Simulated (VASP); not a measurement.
# AcS in VASP: a series of runs

The runs below take AcS through relaxation of shape and atoms at fixed volume, single point, with PBE.

Everything below comes from runs of VASP 6.6.1. Logs are shortened: lines on timing, memory, paths and dates and some standing lists are left out, and cuts for length are marked.

### 1 The cell of the first run

The typed cell holds 4 atoms: a = 5.289 Å, b = 5.289 Å, c = 6.172 Å, α = 90.00°, β = 90.00°, γ = 120.00°.

### 2 Relaxation of shape and atoms at fixed volume, PBE (37.38 Å³/atom)

INCAR reads:

```
SYSTEM = AcS
  ALGO = Normal
  EDIFF = 1E-7
  EDIFFG = -0.01
  ENCUT = 600
  GGA = PE
  IBRION = 2
  ISIF = 4
  ISMEAR = 0
  LASPH = .True.
  LCHARG = .False.
  LREAL = .False.
  LWAVE = .False.
  NELM = 100
  NSW = 60
  PREC = Accurate
  SIGMA = 0.05
```

KPOINTS reads:

```
k-points
0
Gamma
  6 6 4
  0 0 0
```

POSCAR reads:

```
AcS
1.0
    5.2888495345      0.0000000000      0.0000000000
   -2.6444247673      4.5802780537      0.0000000000
    0.0000000000      0.0000000000      6.1724704769
Ac S
2 2
Direct
    0.6666666667      0.3333333333      0.0626115135
    0.3333333333      0.6666666667      0.5626115135
    0.6666666667      0.3333333333      0.5625884865
    0.3333333333      0.6666666667      0.0625884865
```

Potentials or basis: VASP PAW PBE potentials, release 64 (Ac, S).

Run with:

```console
cat potpaw_PBE.64/Ac/POTCAR potpaw_PBE.64/S/POTCAR > POTCAR
mpirun -np 1 vasp_std > vasp.out
```

OUTCAR:

```text
SYSTEM = AcS
   EDIFF = 1E-7
   EDIFFG = -0.01
   ENCUT = 600
   GGA = PE
   IBRION = 2
   ISIF = 4
   ISMEAR = 0
   LASPH = .True.
   LREAL = .False.
   NELM = 100
   NSW = 60
   PREC = Accurate

 ion  position               nearest neighbor table
   1  0.667  0.333  0.063-   4 3.05   4 3.05   4 3.05   3 3.09   3 3.09
   2  0.333  0.667  0.563-   3 3.05   3 3.05   3 3.05   4 3.09   4 3.09
   3  0.667  0.333  0.563-   2 3.05   2 3.05   2 3.05   1 3.09   1 3.09
   4  0.333  0.667  0.063-   1 3.05   1 3.05   1 3.05   2 3.09   2 3.09

  LATTYP: Found a hexagonal cell.
 ALAT       =     5.2888495345
 C/A-ratio  =     1.1670724298

  Lattice vectors:

 A1 = (   5.2888495345,   0.0000000000,   0.0000000000)
 A2 = (  -2.6444247673,   4.5802780537,   0.0000000000)
 A3 = (   0.0000000000,   0.0000000000,   6.1724704769)

Analysis of symmetry for initial positions (statically):
=====================================================================
 Subroutine PRICEL returns:
 Original cell was already a primitive cell.

 Routine SETGRP: Setting up the symmetry group for a
 hexagonal supercell.

 Subroutine GETGRP returns: Found 12 space group operations
 (whereof  6 operations were pure point group operations)
 out of a pool of 24 trial point group operations.

The static configuration has the point symmetry C_3v.
 The point group associated with its full space group is C_6v.

Analysis of symmetry for dynamics (positions and initial velocities):
=====================================================================
 Subroutine PRICEL returns:
 Original cell was already a primitive cell.

 Routine SETGRP: Setting up the symmetry group for a
 hexagonal supercell.

 Subroutine GETGRP returns: Found 12 space group operations
 (whereof  6 operations were pure point group operations)
 out of a pool of 24 trial point group operations.

The dynamic configuration has the point symmetry C_3v.
 The point group associated with its full space group is C_6v.

 Subroutine INISYM returns: Found 12 space group operations
 (whereof  6 operations are pure point group operations),
 and found     1 'primitive' translations

----------------------------------------------------------------------------------------

                                     Primitive cell

  volume of cell :     149.5244

  direct lattice vectors                    reciprocal lattice vectors
     5.288849534  0.000000000  0.000000000     0.189077037  0.109163678  0.000000000
    -2.644424767  4.580278054  0.000000000     0.000000000  0.218327357  0.000000000
     0.000000000  0.000000000  6.172470477     0.000000000  0.000000000  0.162009685

  length of vectors
     5.288849534  5.288849535  6.172470477     0.218327357  0.218327357  0.162009685

  position of ions in fractional coordinates (direct lattice)
     0.666666667  0.333333333  0.062611514
     0.333333333  0.666666667  0.562611514
     0.666666667  0.333333333  0.562588486
     0.333333333  0.666666667  0.062588486

  ion indices of the primitive-cell ions
   primitive index   ion index
                 1           1
                 2           2
                 3           3
                 4           4

----------------------------------------------------------------------------------------

 KPOINTS: k-points

Automatic generation of k-mesh.
 Grid dimensions read from file:
 generate k-points for:    6    6    4

 Generating k-lattice:

  Cartesian coordinates                     Fractional coordinates (reciprocal lattice)
     0.031512840  0.018193946  0.000000000     0.166666667  0.000000000  0.000000000
     0.000000000  0.036387893  0.000000000     0.000000000  0.166666667  0.000000000
     0.000000000  0.000000000  0.040502421     0.000000000  0.000000000  0.250000000

  Length of vectors
     0.036387893  0.036387893  0.040502421

  Shift w.r.t. Gamma in fractional coordinates (k-lattice)
     0.000000000  0.000000000  0.000000000

 Subroutine IBZKPT returns following result:
 ===========================================

 Found     21 irreducible k-points:

 Following reciprocal coordinates:
            Coordinates               Weight
  0.000000  0.000000  0.000000      1.000000
  0.166667  0.000000  0.000000      6.000000
  0.333333  0.000000  0.000000      6.000000
  0.500000  0.000000  0.000000      3.000000
  0.166667  0.166667  0.000000      6.000000
  0.333333  0.166667  0.000000     12.000000
[... 13 lines left out ...]
  0.333333  0.166667  0.500000     12.000000
  0.333333  0.333333  0.500000      2.000000
   k-points           NKPTS =     21   k-points in BZ     NKDIM =     21   number of bands    NBANDS=     21
   number of dos      NEDOS =    301   number of ions     NIONS =      4
   total plane-waves  NPLWV =  88200
   dimension x,y,z NGX =    42 NGY =   42 NGZ =   50
   dimension x,y,z NGXF=    84 NGYF=   84 NGZF=  100
   ions per type =               2   2
   NGX,Y,Z   is equivalent  to a cutoff of  13.20, 13.20, 13.47 a.u.
   NGXF,Y,Z  is equivalent  to a cutoff of  26.40, 26.40, 26.93 a.u.
 SYSTEM =  AcS
   PREC   = accura    normal or accurate (medium, high low for compatibility)
   ISTART =      0    job   : 0-new  1-cont  2-samecut
   ICHARG =      2    charge: 1-file 2-atom 10-const
   ISPIN  =      1    spin polarized calculation?
   LNONCOLLINEAR =      F non collinear calculations
   LSORBIT =      F    spin-orbit coupling
   LASPH  =      T    aspherical Exc in radial PAW
   ENCUT  =  600.0 eV  44.10 Ry    6.64 a.u.  10.56 10.56 12.33*2*pi/ulx,y,z
   NELM   =    100;   NELMIN=  2; NELMDL= -5     # of ELM steps
   EDIFF  = 0.1E-06   stopping-criterion for ELM
   LREAL  =      F    real-space projection
   EDIFFG = -.1E-01   stopping-criterion for IOM
   NSW    =     60    number of steps for IOM
   IBRION =      2    ionic relax: 0-MD 1-quasi-New 2-CG
   NFREE  =      1    steps in history (QN), initial steepest desc. (CG)
   ISIF   =      4    stress and relaxation
   ISYM   =      2    0-nonsym 1-usesym 2-fastsym
   POTIM  = 0.5000    time-step for ionic-motion
   TEBEG  =    0.0;   TEEND  =   0.0 temperature during run
   PSTRESS=    0.0 pullay stress
   NELECT =      34.0000    total number of electrons
   NUPDOWN=      -1.0000    fix difference up-down
   EMIN   =  10.00;   EMAX   =-10.00  energy-range for DOS
   EFERMI =   0.00;   METHOD = LEGACY
   ISMEAR =     0;   SIGMA  =   0.05  broadening in eV -4-tet -1-fermi 0-gaus
   EFERMI_NEDOS =   21; number of points for ismear=-14 and -15
   IALGO  =     38    algorithm
   IMIX   =      4    mixing-type and parameters
     AMIX     =   0.40;   BMIX     =  1.00
     AMIX_MAG =   1.60;   BMIX_MAG =  1.00
  volume/ion in A,a.u.               =      37.38       252.26
  Fermi-wavevector in a.u.,A,eV,Ry     =   0.999226  1.888264 13.584776  0.998453
  Thomas-Fermi vector in A             =   2.131502
   LORBIT       =      0    0 simple, 1 ext, 2 COOP (PROOUT), +10 PAW based schemes
   GGA     = PE    functional components
   LHFCALC =     F    Hartree Fock is set to
   AEXX    =    0.0000 exact exchange contribution
   IVDW    =     0    specifies the selected vdW correction
   LEPSILON=     F    determine dielectric tensor
   LRPA    =     F    only Hartree local field effects (RPA)
 conjugate gradient relaxation of ions
 non-spin polarized calculation
 Gauss-broadening in eV      SIGMA  =   0.05
  energy-cutoff  :      600.00
  volume of cell :      149.52
 maximum number of plane-waves:      5028
   NGX = 21   NGY = 21   NGZ = 25

 number of electron      34.0000004 magnetization

 Free energy of the ion-electron system (eV)
  ---------------------------------------------------
  ext. energy  EPLUGINS =         0.00000000
  ---------------------------------------------------
  free energy    TOTEN  =       -23.24540916 eV

  energy without entropy =      -23.23917201  energy(sigma->0) =      -23.24229058

 E-fermi :   5.3780     XC(G=0):  -8.5989

 val. band max:        5.3600088470   @ k =   0.3333   0.0000   0.0000
 cond. band min:       5.3781068470   @ k =   0.1667   0.1667   0.2500
 fundamental gap:      0.0180980000
 Fermi energy:         5.3779800420

 k-point     1 :       0.0000    0.0000    0.0000
  band No.  band energies     occupation
      1     -30.8730      2.00000
      2     -30.8392      2.00000
      3     -10.9455      2.00000
      4     -10.7179      2.00000
      5     -10.7179      2.00000
      6     -10.5157      2.00000
[... 13 lines left out ...]
     20       6.9163      0.00000
     21       7.4914      0.00000

 k-point     2 :       0.1667    0.0000    0.0000
  band No.  band energies     occupation
      1     -30.8706      2.00000
      2     -30.8408      2.00000
      3     -10.9145      2.00000
      4     -10.8067      2.00000
      5     -10.7352      2.00000
      6     -10.6343      2.00000
[... 13 lines left out ...]
     20       7.0390      0.00000
     21       7.2531      0.00000

 k-point     3 :       0.3333    0.0000    0.0000
  band No.  band energies     occupation
      1     -30.8646      2.00000
      2     -30.8451      2.00000
      3     -10.9633      2.00000
      4     -10.8348      2.00000
      5     -10.8330      2.00000
      6     -10.7672      2.00000
[... 13 lines left out ...]
     20       6.6320      0.00000
     21       7.4712      0.00000
[... 385 lines left out ...]
 k-point    20 :       0.3333    0.1667    0.5000
  band No.  band energies     occupation
      1     -30.8542      2.00000
      2     -30.8542      2.00000
      3     -11.3075      2.00000
      4     -11.3075      2.00000
      5     -10.6652      2.00000
      6     -10.6652      2.00000
[... 13 lines left out ...]
     20       6.9203      0.00000
     21       7.6729      0.00000

 k-point    21 :       0.3333    0.3333    0.5000
  band No.  band energies     occupation
      1     -30.8540      2.00000
      2     -30.8540      2.00000
      3     -11.3356      2.00000
      4     -11.3356      2.00000
      5     -10.6852      2.00000
      6     -10.6852      2.00000
[... 13 lines left out ...]
     20       6.7918      0.00000
     21       8.2860      0.00000

------------------------ aborting loop because EDIFF is reached ----------------------------------------

  FORCE on cell =-STRESS in cart. coord.  units (eV):
  Direction    XX          YY          ZZ          XY          YZ          ZX
  --------------------------------------------------------------------------------------
  -------------------------------------------------------------------------------------
  Total       -3.2062865     -3.2062865     -3.2201087      0.0000000      0.0000000      0.0000000
  in kB      -34.3558607    -34.3558607    -34.5039675      0.0000000      0.0000000      0.0000000
  external PRESSURE =     -34.4052296 kB  Pullay stress =       0.0000000 kB

 VOLUME and BASIS-vectors are now :
 -----------------------------------------------------------------------------
  energy-cutoff  :      600.00
  volume of cell :      149.52
      direct lattice vectors                 reciprocal lattice vectors
     5.288849534  0.000000000  0.000000000     0.189077037  0.109163678  0.000000000
    -2.644424767  4.580278054  0.000000000     0.000000000  0.218327357  0.000000000
     0.000000000  0.000000000  6.172470477     0.000000000  0.000000000  0.162009685

 POSITION                                       TOTAL-FORCE (eV/Angst)
 -----------------------------------------------------------------------------------
      2.64442      1.52676      0.38647        -0.000000     -0.000000     -0.000402
     -0.00000      3.05352      3.47270         0.000000      0.000000     -0.000402
      2.64442      1.52676      3.47256         0.000000     -0.000000      0.000402
     -0.00000      3.05352      0.38633        -0.000000      0.000000      0.000402
 -----------------------------------------------------------------------------------
    total drift:                                0.000000     -0.000000      0.000017

  FREE ENERGIE OF THE ION-ELECTRON SYSTEM (eV)
  ---------------------------------------------------
  free  energy   TOTEN  =       -23.2454091576 eV

  energy  without entropy=      -23.2391720084  energy(sigma->0) =      -23.24229058

 reached required accuracy - stopping structural energy minimisation
```

Run time: 64 s. Hardware: 1 thread of Intel Xeon Platinum 8375C at 2.90GHz (Ice Lake), shared host; peak memory 0.32 GiB.

What came out:

```
Free energy             : -23.2454 eV
Pressure after relaxing : -3.4 GPa
Band gap on the k mesh  : zero (bands 17 and 18 overlap by 1.49 eV)
```

Final structure:
```
CELL_PARAMETERS angstrom
5.28885 0.00000 0.00000
-2.64442 4.58028 0.00000
0.00000 0.00000 6.17247
ATOMIC_POSITIONS crystal
Ac 0.66667 0.33333 0.06261
Ac 0.33333 0.66667 0.56261
S 0.66667 0.33333 0.56259
S 0.33333 0.66667 0.06259
```

Levels at points of the mesh, in eV from the Fermi level:
```tsv
k point	band 15	band 16	band 17	band 18	band 19	band 20
(0.00, 0.00, 0.00)	-3.51	-3.39	-0.92	0.02	0.02	1.54
(0.50, 0.00, 0.00)	-3.64	-3.61	-0.52	-0.12	-0.09	1.61
(0.00, 0.00, 0.50)	-4.37	-4.37	0.17	0.17	1.94	1.94
(0.50, 0.00, 0.50)	-3.81	-3.81	0.42	0.42	1.46	1.46
```

Caveat: spin-orbit coupling is left out, which moves the levels of the heavy elements.

### 3 Single point, PBE

This run uses another cell than the first one, of 34.45 Å³/atom.

INCAR reads:

```
SYSTEM = AcS
PREC = Accurate
ENCUT = 520
EDIFF = 1E-7
ISMEAR = 0
SIGMA = 0.05
LREAL = .FALSE.
LASPH = .TRUE.
NELM = 100
ALGO = Normal
ISIF = 2
LWAVE = .FALSE.
LCHARG = .FALSE.
GGA = PE
NBANDS = 25
```

KPOINTS reads:

```
regular mesh
0
G
  8 8 6
  0 0 0
```

POSCAR reads:

```
AcS
1.0
    5.1236438701      0.0000000000      0.0000000000
   -2.5618219351      4.4372057514      0.0000000000
    0.0000000000      0.0000000000      6.0610181641
Ac S
2 2
Direct
    0.6666666667      0.3333333333      0.0626000000
    0.3333333333      0.6666666667      0.5626000000
    0.6666666667      0.3333333333      0.5626000000
    0.3333333333      0.6666666667      0.0626000000
```

Potentials or basis: VASP PAW PBE potentials, release 64 (Ac, S).

Run with:

```console
cat potpaw_PBE.64/Ac/POTCAR potpaw_PBE.64/S/POTCAR > POTCAR
mpirun -np 1 vasp_std > vasp.out
```

It took 1.9 min on 1 thread of AMD EPYC 9R45 (Zen 5), shared host; peak memory 0.3 GiB.

Results (log left out):

```yaml
Free_energy: -23.3883 eV
Pressure: 0.0 GPa
Band_gap_on_the_k_mesh: zero (bands 17 and 18 overlap by 1.70 eV)
```

Levels at points of the mesh, in eV from the Fermi level:
```csv
k point,band 13,band 14,band 15,band 16,band 17,band 18,band 19,band 20,band 21,band 22
"(0.00, 0.00, 0.00)",-4.29,-4.29,-3.46,-3.42,-0.83,0.00,0.00,1.59,2.25,2.28
"(0.50, 0.00, 0.00)",-3.74,-3.71,-3.67,-3.61,-0.60,-0.18,-0.13,1.71,1.99,2.21
"(0.00, 0.00, 0.50)",-4.56,-4.56,-4.56,-4.56,0.27,0.27,2.03,2.03,2.03,2.03
"(0.50, 0.00, 0.50)",-4.43,-4.43,-3.84,-3.84,0.39,0.39,1.50,1.50,2.28,2.28
```

Caveat: spin-orbit coupling is left out, which moves the levels of the heavy elements.

### 4 Relaxation of shape and atoms at fixed volume, PBE

This run uses another cell than the first one, of 34.45 Å³/atom.

INCAR reads:

```
SYSTEM = AcS
PREC     = Accurate       ! precision mode
ENCUT    = 600            ! plane-wave cutoff, eV
EDIFF    = 1E-7           ! SCF threshold, eV
ISMEAR   = 0              ! smearing method
SIGMA    = 0.05           ! smearing width, eV
LREAL    = .False.        ! projectors in reciprocal space
LASPH    = .True.         ! aspherical terms in the spheres
NELM     = 100            ! most SCF steps
ALGO     = Normal         ! electronic algorithm
ISIF     = 4              ! what is computed and relaxed
LWAVE    = .False.        ! write WAVECAR
LCHARG   = .False.        ! write CHGCAR
GGA      = PE             ! functional
IBRION   = 2              ! ionic algorithm
NSW      = 60             ! ionic steps
EDIFFG   = -0.01          ! ionic threshold
```

KPOINTS reads:

```
Automatic mesh
0
Gamma
  8 8 6
  0 0 0
```

POSCAR is that of step 3.

Run with:

```console
cat potpaw_PBE.64/Ac/POTCAR potpaw_PBE.64/S/POTCAR > POTCAR
mpirun -np 1 vasp_std > vasp.out
```

Wall time 1.9 min (1 thread of AMD EPYC 9R45 (Zen 5), shared host); peak memory 0.34 GiB.

Results (log left out):

* Free energy: -23.3888 eV
* Pressure after relaxing: 0.0 GPa
* Band gap on the k mesh: zero (bands 17 and 18 overlap by 1.70 eV)

Final structure:
```yaml
crystal:
  lattice:
    - [5.12364, 0.00000, 0.00000]
    - [-2.56182, 4.43721, 0.00000]
    - [0.00000, 0.00000, 6.06102]
  atoms:
    - { symbol: Ac, position: [0.66667, 0.33333, 0.06260] }
    - { symbol: Ac, position: [0.33333, 0.66667, 0.56260] }
    - { symbol: S, position: [0.66667, 0.33333, 0.56260] }
    - { symbol: S, position: [0.33333, 0.66667, 0.06260] }
```

Levels at points of the mesh, in eV from the Fermi level:
```tsv
k point	band 14	band 15	band 16	band 17	band 18	band 19	band 20	band 21
(0.00, 0.00, 0.00)	-4.29	-3.47	-3.42	-0.83	0.00	0.00	1.59	2.28
(0.50, 0.00, 0.00)	-3.71	-3.67	-3.61	-0.60	-0.18	-0.13	1.71	1.99
(0.00, 0.00, 0.50)	-4.56	-4.56	-4.56	0.27	0.27	2.03	2.03	2.03
(0.50, 0.00, 0.50)	-4.43	-3.84	-3.84	0.39	0.39	1.50	1.50	2.28
```

Caveat: spin-orbit coupling is left out, which moves the levels of the heavy elements.

### 5 Single point, PBE (37.38 Å³/atom)

INCAR reads:

```
SYSTEM = AcS
PREC = Accurate ; ENCUT = 520
EDIFF = 1E-7 ; ISMEAR = 0
SIGMA = 0.05 ; LREAL = .FALSE.
LASPH = .TRUE. ; NELM = 100
ALGO = Normal ; ISIF = 2
LWAVE = .FALSE. ; LCHARG = .FALSE.
GGA = PE ; NBANDS = 25
```

KPOINTS reads:

```
regular mesh
0
G
  6 6 4
  0 0 0
```

POSCAR reads:

```
AcS
1.0
    5.2888495345      0.0000000000      0.0000000000
   -2.6444247673      4.5802780537      0.0000000000
    0.0000000000      0.0000000000      6.1724704769
Ac S
2 2
Direct
    0.6666666667      0.3333333333      0.0626115135
    0.3333333333      0.6666666667      0.5626115135
    0.6666666667      0.3333333333      0.5625884865
    0.3333333333      0.6666666667      0.0625884865
```

Run with:

```console
cat potpaw_PBE.64/Ac/POTCAR potpaw_PBE.64/S/POTCAR > POTCAR
mpirun -np 1 vasp_std > vasp.out
```

It took 58 s on 1 thread of AMD EPYC 9R45 (Zen 5), shared host; peak memory 0.26 GiB.

The run converged. Its results:

| Property | Result |
| --- | --- |
| Free energy | -23.2449 eV |
| Pressure | -3.5 GPa |
| Band gap on the k mesh | zero (bands 17 and 18 overlap by 1.49 eV) |

Levels at points of the mesh, in eV from the Fermi level:
```csv
k point,band 13,band 14,band 15,band 16,band 17,band 18,band 19,band 20,band 21,band 22
"(0.00, 0.00, 0.00)",-4.17,-4.17,-3.51,-3.39,-0.92,0.02,0.02,1.54,2.05,2.18
"(0.50, 0.00, 0.00)",-3.69,-3.65,-3.64,-3.61,-0.52,-0.12,-0.09,1.61,1.79,2.12
"(0.00, 0.00, 0.50)",-4.37,-4.37,-4.37,-4.37,0.17,0.17,1.94,1.94,1.94,1.94
"(0.50, 0.00, 0.50)",-4.27,-4.27,-3.81,-3.81,0.42,0.42,1.46,1.46,2.16,2.16
```

Caveat: the cell stands under tension; spin-orbit coupling is left out, which moves the levels of the heavy elements.

### 6 Summary

```tsv
task	cell	k mesh	cutoff (eV)	gap on the mesh (eV)	pressure (GPa)
relaxation of shape and atoms at fixed volume	relaxed from a = 5.289, b = 5.289, c = 6.172 Å, angles 90.0, 90.0, 120.0°, 4 atoms	6 × 6 × 4	600	none	-3.4
single point	a = 5.124, b = 5.124, c = 6.061 Å, angles 90.0, 90.0, 120.0°, 4 atoms	8 × 8 × 6	520	none	0.0
relaxation of shape and atoms at fixed volume	relaxed from a = 5.124, b = 5.124, c = 6.061 Å, angles 90.0, 90.0, 120.0°, 4 atoms	8 × 8 × 6	600	none	0.0
single point	a = 5.289, b = 5.289, c = 6.172 Å, angles 90.0, 90.0, 120.0°, 4 atoms	6 × 6 × 4	520	none	-3.5
```

Alike in all rows: level PBE; potentials or basis VASP PAW PBE potentials, release 64 (Ac, S); no spin polarisation; smearing gaussian 0.05 eV.

Caveats: spin-orbit coupling is left out, which moves the levels of the heavy elements; the cell stands under tension (at least some runs).

Absolute energies hang on the potentials; compare differences alone.

The gap in the log of VASP goes by the Fermi energy; the results here count the filled bands.